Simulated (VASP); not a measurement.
## GaSi10N16 (a cell with a defect): single point with PBE0

GaSi10N16 (a cell with a defect):

```
Si Ga N
1.0
     7.66339    0.00000    0.00000
    -3.83169    6.63669    0.00000
     0.00000    0.00000    5.85228
Si Ga N
10 1 16
Direct
  0.21380 0.84006 0.37974
  0.81735 0.58398 0.12744
  0.18735 0.41700 0.37339
  0.55925 0.70959 0.37345
  0.77606 0.15914 0.13315
  0.20626 0.82191 0.86571
  0.80596 0.57166 0.62788
  0.18087 0.41222 0.87208
  0.58003 0.74774 0.87407
  0.76377 0.16549 0.62465
  0.44639 0.21669 0.99010
  0.31627 0.68187 0.37146
  0.69492 0.32872 0.13157
  0.95216 0.65947 0.37659
  0.26299 0.95645 0.11593
  0.68912 0.71959 0.12035
  0.41163 0.42172 0.35929
  0.04104 0.30944 0.12540
  0.69850 0.01943 0.37845
  0.32253 0.67613 0.87311
  0.67515 0.32271 0.64849
  0.95131 0.65440 0.87678
  0.25474 0.95262 0.62899
  0.68306 0.71460 0.62749
  0.38686 0.39503 0.87367
  0.03867 0.31475 0.62101
  0.69494 0.02082 0.87875
```

- Program: VASP 6.6.1
- Task: single point
- Functional: PBE0
- Potentials or basis: VASP PAW PBE potentials, release 64 (Si, Ga_d, N)
- Cutoff: 520 eV
- k mesh: 1 × 1 × 1
- Occupations: fermi-dirac, width 0.01 eV
- Spin: collinear spin
- Starting moments: [0.0, 0.0, 0.0, 0.0, 0.0, 0.0, 0.0, 0.0, 0.0, 0.0, 0.0, 0.02, 0.0, 0.0, 0.0, 0.01, 0.5, 0.0, 0.0, 0.01, 0.0, 0.0, 0.0, 0.01, 0.25, 0.0, 0.0] μB
- Fixed moment: 1 μB
- Dipole correction: no
- Grid for exact exchange (PRECFOCK): Fast
- Charge: -4
- Further INCAR settings: ALGO = Normal; EDIFF = 1e-06; NBANDS = 90; NELECT = 137.0
- Share of exact exchange: 0.25

```
Largest force                                         : 0.378 eV/Å
Net moment                                            : 1.00 μB per cell
Site moments                                          : Si -0.00, -0.01 (each value once); Ga -0.01; N +0.02, -0.00, +0.01, +0.47, +0.00, +0.26 (each value once) μB
Valence electrons inside the program's atomic spheres : Si 1.72, 1.74, 1.71, 1.61, 1.78, 1.65, 1.70 (each value once); Ga 11.95; N 3.98, 4.01, 3.99, 3.94, 3.76, 3.96, 3.92, 4.03, 3.95, 4.00, 3.87 (each value once)
```

Forces on the atoms (eV/Å):
```
Si   0.039 -0.131  0.062
Si   0.095 -0.019 -0.019
Si  -0.293  0.123 -0.007
Si   0.002  0.202  0.008
Si  -0.060  0.061  0.031
Si   0.006 -0.115 -0.053
Si   0.051 -0.068  0.056
Si   0.252  0.125  0.013
Si  -0.042  0.051 -0.003
Si  -0.112  0.061 -0.015
Ga  -0.001  0.207 -0.014
N    0.147 -0.207  0.004
N   -0.016 -0.006 -0.156
N   -0.072  0.011 -0.034
N    0.100 -0.043 -0.155
N   -0.143 -0.229  0.040
N   -0.161  0.043  0.016
N    0.002  0.121  0.031
N    0.039  0.187 -0.031
N   -0.043 -0.028  0.005
N    0.345  0.153  0.003
N   -0.017  0.034  0.024
N    0.090 -0.362  0.063
N   -0.140 -0.208 -0.040
N   -0.172 -0.197  0.160
N    0.051  0.130 -0.015
N    0.054  0.102  0.026
```

Wall time 6.8 min on 1 thread of Oxide Virtual Turin-like Processor (shared host), peak memory 0.56 GiB.

Caveat: the k points lie up to 1.07 Å⁻¹ apart, too coarse for converged energies, forces and pressures; the cell carries a net charge on a neutralising background, which shifts energy and pressure; the PAW data sets were made with another functional, which shifts forces and pressure a little; the total moment is fixed, so each spin has its own Fermi level and the state may be an excited one.
